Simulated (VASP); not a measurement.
TiAgHg2, 4 atoms in the cell. The structure is tetragonal, space group P4/mmm (No. 123). The conventional cell has a = 4.136 Å, b = 4.136 Å, c = 4.046 Å, α = 90.00°, β = 90.00°, γ = 90.00°. Within 3.8 Å of Ti (site symmetry 4/mmm) lie 8 Hg at 2.89 Å and 4 Ag at 2.92 Å. Within 3.8 Å of Ag (site symmetry 4/mmm) lie 8 Hg at 2.89 Å and 4 Ti at 2.92 Å. Within 3.8 Å of Hg (site symmetry mmm) lie 4 Ti at 2.89 Å and 4 Ag at 2.89 Å and 4 Hg at 2.92 Å. 

| Item | Value |
| --- | --- |
| Program | VASP 6.6.1 |
| Task | electric field gradients |
| Functional | PBEsol |
| Potentials or basis | VASP PAW PBE potentials, release 64 (Ti_sv, Ag, Hg) |
| Cutoff | 520 eV |
| k mesh | 8 × 8 × 8 |
| Occupations | fermi-dirac, width 0.03 eV |
| Spin | no spin polarisation |
| Dipole correction | no |
| Further INCAR settings | ALGO = Normal; EDIFF = 1e-08; NBANDS = 32 |

Potentials or basis: VASP PAW PBE potentials, release 64 (Ti_sv, Ag, Hg).

Launch:

```console
$ cat potpaw_PBE.64/Ti_sv/POTCAR potpaw_PBE.64/Ag/POTCAR potpaw_PBE.64/Hg/POTCAR > POTCAR
$ mpirun -np 1 vasp_std > vasp.out
```

Hardware: 1 thread of Intel(R) Xeon(R) Platinum 8259CL CPU @ 2.50GHz (Skylake/Cascade Lake) (shared host).

Problem. How long does it take, and how much memory?

Solution. Wall time 2.2 min on 1 thread of Intel(R) Xeon(R) Platinum 8259CL CPU @ 2.50GHz (Skylake/Cascade Lake), on a shared host, peak memory 0.3 GiB. Counts: scf iterations 16, k points 75.
